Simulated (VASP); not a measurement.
# YI (P-3m1) in VASP: single point with LDA

Aim: the single point of YI with LDA.

Program: VASP 6.6.1. These are calculated values, not measurements. Logs are shortened: lines on timing, memory, paths and dates and some standing lists are left out, and cuts for length are marked.

### Step 1. The cell of the first run

Symmetry: P-3m1, No. 164, trigonal system. The conventional cell has a = 3.956 Å, b = 3.956 Å, c = 11.079 Å, α = 90.00°, β = 90.00°, γ = 120.00°. Y (site symmetry 3m) has 3 I at 3.13 Å and 9 Y at 3.62 to 3.96 Å within 4.1 Å. Within 4.1 Å of I (site symmetry 3m) lie 3 Y at 3.13 Å and 6 I at 3.96 Å.

### Step 2. Single point, LDA

The input, INCAR:

```
SYSTEM = YI
PREC = Accurate ; ENCUT = 500
EDIFF = 1E-6 ; ISMEAR = -1
SIGMA = 0.05 ; LREAL = .False.
LASPH = .True. ; NELM = 120
ALGO = Normal ; ISIF = 2
LWAVE = .False. ; LCHARG = .False.
NBANDS = 26 ; GGA_COMPAT = .False.
```

The input, KPOINTS:

```
Automatic mesh
0
Gamma
  7 7 3
  0 0 0
```

The input, POSCAR:

```
YI
1.0
    3.9559735753      0.0000000000      0.0000000000
   -1.9779867876      3.4259736129      0.0000000000
    0.0000000000      0.0000000000     11.0794760000
Y I
2 2
Direct
    0.6666666667      0.3333333333      0.6267270000
    0.3333333333      0.6666666667      0.3732730000
    0.3333333333      0.6666666667      0.8199750000
    0.6666666667      0.3333333333      0.1800250000
```

Potentials or basis: VASP PAW LDA potentials, release 64 (Y_sv, I).

Started as:

```bash
$ cat potpaw_LDA.64/Y_sv/POTCAR potpaw_LDA.64/I/POTCAR > POTCAR
$ mpirun -np 1 vasp_std > vasp.out
```

OUTCAR:

```text
SYSTEM = YI
   PREC = Accurate
   ENCUT = 500
   EDIFF = 1E-6
   ISMEAR = -1
   LREAL = .False.
   LASPH = .True.
   NELM = 120
   ISIF = 2

 ion  position               nearest neighbor table
   1  0.667  0.333  0.627-   3 3.13   3 3.13   3 3.13   2 3.62   2 3.62   2 3.62
   2  0.333  0.667  0.373-   4 3.13   4 3.13   4 3.13   1 3.62   1 3.62   1 3.62
   3  0.333  0.667  0.820-   1 3.13   1 3.13   1 3.13
   4  0.667  0.333  0.180-   2 3.13   2 3.13   2 3.13

  LATTYP: Found a hexagonal cell.
 ALAT       =     3.9559735753
 C/A-ratio  =     2.8006951485

  Lattice vectors:

 A1 = (   3.9559735753,   0.0000000000,   0.0000000000)
 A2 = (  -1.9779867876,   3.4259736129,   0.0000000000)
 A3 = (   0.0000000000,   0.0000000000,  11.0794760000)

Analysis of symmetry for initial positions (statically):
=====================================================================
 Subroutine PRICEL returns:
 Original cell was already a primitive cell.

 Routine SETGRP: Setting up the symmetry group for a
 hexagonal supercell.

 Subroutine GETGRP returns: Found 12 space group operations
 (whereof 12 operations were pure point group operations)
 out of a pool of 24 trial point group operations.

The static configuration has the point symmetry D_3d.

Analysis of symmetry for dynamics (positions and initial velocities):
=====================================================================
 Subroutine PRICEL returns:
 Original cell was already a primitive cell.

 Routine SETGRP: Setting up the symmetry group for a
 hexagonal supercell.

 Subroutine GETGRP returns: Found 12 space group operations
 (whereof 12 operations were pure point group operations)
 out of a pool of 24 trial point group operations.

The dynamic configuration has the point symmetry D_3d.

 Subroutine INISYM returns: Found 12 space group operations
 (whereof 12 operations are pure point group operations),
 and found     1 'primitive' translations

----------------------------------------------------------------------------------------

                                     Primitive cell

  volume of cell :     150.1608

  direct lattice vectors                    reciprocal lattice vectors
     3.955973575  0.000000000  0.000000000     0.252782275  0.145943914  0.000000000
    -1.977986788  3.425973613  0.000000000     0.000000000  0.291887829  0.000000000
     0.000000000  0.000000000 11.079476000     0.000000000  0.000000000  0.090256976

  length of vectors
     3.955973575  3.955973575 11.079476000     0.291887829  0.291887829  0.090256976

  position of ions in fractional coordinates (direct lattice)
     0.666666667  0.333333333  0.626727000
     0.333333333  0.666666667  0.373273000
     0.333333333  0.666666667  0.819975000
     0.666666667  0.333333333  0.180025000

  ion indices of the primitive-cell ions
   primitive index   ion index
                 1           1
                 2           2
                 3           3
                 4           4

----------------------------------------------------------------------------------------

 KPOINTS: Automatic mesh

Automatic generation of k-mesh.
 Grid dimensions read from file:
 generate k-points for:    7    7    3

 Generating k-lattice:

  Cartesian coordinates                     Fractional coordinates (reciprocal lattice)
     0.036111754  0.020849131  0.000000000     0.142857143  0.000000000  0.000000000
     0.000000000  0.041698261  0.000000000     0.000000000  0.142857143  0.000000000
     0.000000000  0.000000000  0.030085659     0.000000000  0.000000000  0.333333333

  Length of vectors
     0.041698261  0.041698261  0.030085659

  Shift w.r.t. Gamma in fractional coordinates (k-lattice)
     0.000000000  0.000000000  0.000000000

 Subroutine IBZKPT returns following result:
 ===========================================

 Found     20 irreducible k-points:

 Following reciprocal coordinates:
            Coordinates               Weight
  0.000000  0.000000  0.000000      1.000000
  0.142857  0.000000  0.000000      6.000000
  0.285714 -0.000000  0.000000      6.000000
  0.428571  0.000000  0.000000      6.000000
  0.142857  0.142857  0.000000      6.000000
  0.285714  0.142857  0.000000     12.000000
[... 12 lines left out ...]
  0.428571  0.142857  0.333333     12.000000
  0.285714  0.285714  0.333333     12.000000
   k-points           NKPTS =     20   k-points in BZ     NKDIM =     20   number of bands    NBANDS=     26
   number of dos      NEDOS =    301   number of ions     NIONS =      4
   total plane-waves  NPLWV =  75600
   dimension x,y,z NGX =    30 NGY =   30 NGZ =   84
   dimension x,y,z NGXF=    60 NGYF=   60 NGZF=  168
   ions per type =               2   2
   NGX,Y,Z   is equivalent  to a cutoff of  12.61, 12.61, 12.60 a.u.
   NGXF,Y,Z  is equivalent  to a cutoff of  25.21, 25.21, 25.21 a.u.
 SYSTEM =  YI
   PREC   = accura    normal or accurate (medium, high low for compatibility)
   ISTART =      0    job   : 0-new  1-cont  2-samecut
   ICHARG =      2    charge: 1-file 2-atom 10-const
   ISPIN  =      1    spin polarized calculation?
   LNONCOLLINEAR =      F non collinear calculations
   LSORBIT =      F    spin-orbit coupling
   LASPH  =      T    aspherical Exc in radial PAW
   ENCUT  =  500.0 eV  36.75 Ry    6.06 a.u.   7.21  7.21 20.20*2*pi/ulx,y,z
   NELM   =    120;   NELMIN=  2; NELMDL= -5     # of ELM steps
   EDIFF  = 0.1E-05   stopping-criterion for ELM
   LREAL  =      F    real-space projection
   EDIFFG = 0.1E-04   stopping-criterion for IOM
   NSW    =      0    number of steps for IOM
   IBRION =     -1    ionic relax: 0-MD 1-quasi-New 2-CG
   NFREE  =      0    steps in history (QN), initial steepest desc. (CG)
   ISIF   =      2    stress and relaxation
   ISYM   =      2    0-nonsym 1-usesym 2-fastsym
   POTIM  = 0.5000    time-step for ionic-motion
   TEBEG  =    0.0;   TEEND  =   0.0 temperature during run
   PSTRESS=    0.0 pullay stress
   NELECT =      36.0000    total number of electrons
   NUPDOWN=      -1.0000    fix difference up-down
   EMIN   =  10.00;   EMAX   =-10.00  energy-range for DOS
   EFERMI =   0.00;   METHOD = LEGACY
   ISMEAR =    -1;   SIGMA  =   0.05  broadening in eV -4-tet -1-fermi 0-gaus
   EFERMI_NEDOS =   21; number of points for ismear=-14 and -15
   IALGO  =     38    algorithm
   IMIX   =      4    mixing-type and parameters
     AMIX     =   0.40;   BMIX     =  1.00
     AMIX_MAG =   1.60;   BMIX_MAG =  1.00
  volume/ion in A,a.u.               =      37.54       253.33
  Fermi-wavevector in a.u.,A,eV,Ry     =   1.017006  1.921862 14.072519  1.034301
  Thomas-Fermi vector in A             =   2.150382
   LORBIT       =      0    0 simple, 1 ext, 2 COOP (PROOUT), +10 PAW based schemes
   GGA     = CA    functional components
   LHFCALC =     F    Hartree Fock is set to
   AEXX    =    0.0000 exact exchange contribution
   IVDW    =     0    specifies the selected vdW correction
   LEPSILON=     F    determine dielectric tensor
   LRPA    =     F    only Hartree local field effects (RPA)
 non-spin polarized calculation
  energy-cutoff  :      500.00
  volume of cell :      150.16
 maximum number of plane-waves:      3831
 NGX is ok and might be reduce to    30

 number of electron      36.0000003 magnetization

 Free energy of the ion-electron system (eV)
  ---------------------------------------------------
  ext. energy  EPLUGINS =         0.00000000
  ---------------------------------------------------
  free energy    TOTEN  =       -21.28873299 eV

  energy without entropy =      -21.23039983  energy(sigma->0) =      -21.25956641

 E-fermi :   3.5488     XC(G=0):  -8.8854

 val. band max:        3.5397968147   @ k =   0.2857   0.1429   0.0000
 cond. band min:       3.5501429820   @ k =   0.1429   0.1429   0.3333
 fundamental gap:      0.0103461673
 Fermi energy:         3.5487890793

 k-point     1 :       0.0000    0.0000    0.0000
  band No.  band energies     occupation
      1     -39.3467      2.00000
      2     -39.3189      2.00000
      3     -19.5390      2.00000
      4     -19.3841      2.00000
      5     -19.3841      2.00000
      6     -19.3388      2.00000
[... 18 lines left out ...]
     25       6.5633      0.00000
     26       6.7136      0.00000

 k-point     2 :       0.1429    0.0000    0.0000
  band No.  band energies     occupation
      1     -39.3432      2.00000
      2     -39.3178      2.00000
      3     -19.5264      2.00000
      4     -19.4306      2.00000
      5     -19.3947      2.00000
      6     -19.3702      2.00000
[... 18 lines left out ...]
     25       6.5642      0.00000
     26       6.6095      0.00000

 k-point     3 :       0.2857   -0.0000    0.0000
  band No.  band energies     occupation
      1     -39.3346      2.00000
      2     -39.3159      2.00000
      3     -19.5191      2.00000
      4     -19.5089      2.00000
      5     -19.4176      2.00000
      6     -19.4174      2.00000
[... 18 lines left out ...]
     25       6.8081      0.00000
     26       6.8287      0.00000

 k-point     4 :       0.4286    0.0000    0.0000
  band No.  band energies     occupation
      1     -39.3265      2.00000
      2     -39.3156      2.00000
      3     -19.5748      2.00000
      4     -19.5455      2.00000
      5     -19.4349      2.00000
      6     -19.4010      2.00000
[... 18 lines left out ...]
     25       7.1381      0.00000
     26       7.2955      0.00000
[... 380 lines left out ...]
      1     -39.3285      2.00000
      2     -39.3155      2.00000
      3     -19.5441      2.00000
      4     -19.5281      2.00000
      5     -19.4529      2.00000
      6     -19.4020      2.00000
[... 18 lines left out ...]
     25       7.2747      0.00000
     26       7.3600      0.00000

 k-point    19 :       0.4286    0.1429    0.3333
  band No.  band energies     occupation
      1     -39.3236      2.00000
      2     -39.3162      2.00000
      3     -19.5714      2.00000
      4     -19.5438      2.00000
      5     -19.4625      2.00000
      6     -19.4011      2.00000
[... 18 lines left out ...]
     25       7.3325      0.00000
     26       7.3760      0.00000

 k-point    20 :       0.2857    0.2857    0.3333
  band No.  band energies     occupation
      1     -39.3219      2.00000
      2     -39.3168      2.00000
      3     -19.5412      2.00000
      4     -19.5365      2.00000
      5     -19.4966      2.00000
      6     -19.4238      2.00000
[... 18 lines left out ...]
     25       7.1697      0.00000
     26       7.3827      0.00000

------------------------ aborting loop because EDIFF is reached ----------------------------------------

  FORCE on cell =-STRESS in cart. coord.  units (eV):
  Direction    XX          YY          ZZ          XY          YZ          ZX
  --------------------------------------------------------------------------------------
  -------------------------------------------------------------------------------------
  Total       -3.0756262     -3.0756262     -2.7534814     -0.0000000      0.0000000     -0.0000000
  in kB      -32.8161416    -32.8161416    -29.3789391     -0.0000000      0.0000000     -0.0000000
  external PRESSURE =     -31.6704074 kB  Pullay stress =       0.0000000 kB

 VOLUME and BASIS-vectors are now :
 -----------------------------------------------------------------------------
  energy-cutoff  :      500.00
  volume of cell :      150.16
      direct lattice vectors                 reciprocal lattice vectors
     3.955973575  0.000000000  0.000000000     0.252782275  0.145943914  0.000000000
    -1.977986788  3.425973613  0.000000000     0.000000000  0.291887829  0.000000000
     0.000000000  0.000000000 11.079476000     0.000000000  0.000000000  0.090256976

 POSITION                                       TOTAL-FORCE (eV/Angst)
 -----------------------------------------------------------------------------------
      1.97799      1.14199      6.94381        -0.000000      0.000000      0.307740
     -0.00000      2.28398      4.13567        -0.000000     -0.000000     -0.307740
     -0.00000      2.28398      9.08489        -0.000000      0.000000     -0.372105
      1.97799      1.14199      1.99458         0.000000     -0.000000      0.372105
 -----------------------------------------------------------------------------------
    total drift:                               -0.000000      0.000000     -0.000000

  FREE ENERGIE OF THE ION-ELECTRON SYSTEM (eV)
  ---------------------------------------------------
  free  energy   TOTEN  =       -21.2887329895 eV

  energy  without entropy=      -21.2303998327  energy(sigma->0) =      -21.25956641
```

Run time: 95 s. Hardware: 1 thread of Intel Xeon 8481C, shared host; peak memory 0.25 GiB.

What came out:

| Quantity | Value |
| --- | --- |
| Free energy | -21.2887 eV |
| Pressure | -3.2 GPa |
| Largest force | 0.372 eV/Å |
| Band gap on the k mesh | zero (bands 18 and 19 overlap by 0.37 eV) |

Forces in eV/Å, atoms in the order of the input:
```
Y    0.000  0.000  0.308
Y    0.000  0.000 -0.308
I    0.000  0.000 -0.372
I    0.000  0.000  0.372
```

Levels at points of the mesh, in eV from the Fermi level:
```csv
k point,band 15,band 16,band 17,band 18,band 19,band 20,band 21,band 22
"(0.00, 0.00, 0.00)",-1.93,-1.93,-1.92,-0.16,1.36,1.36,1.47,1.69
```

Caveat: the cell stands under tension; spin-orbit coupling is left out, which moves the levels of the heavy elements.
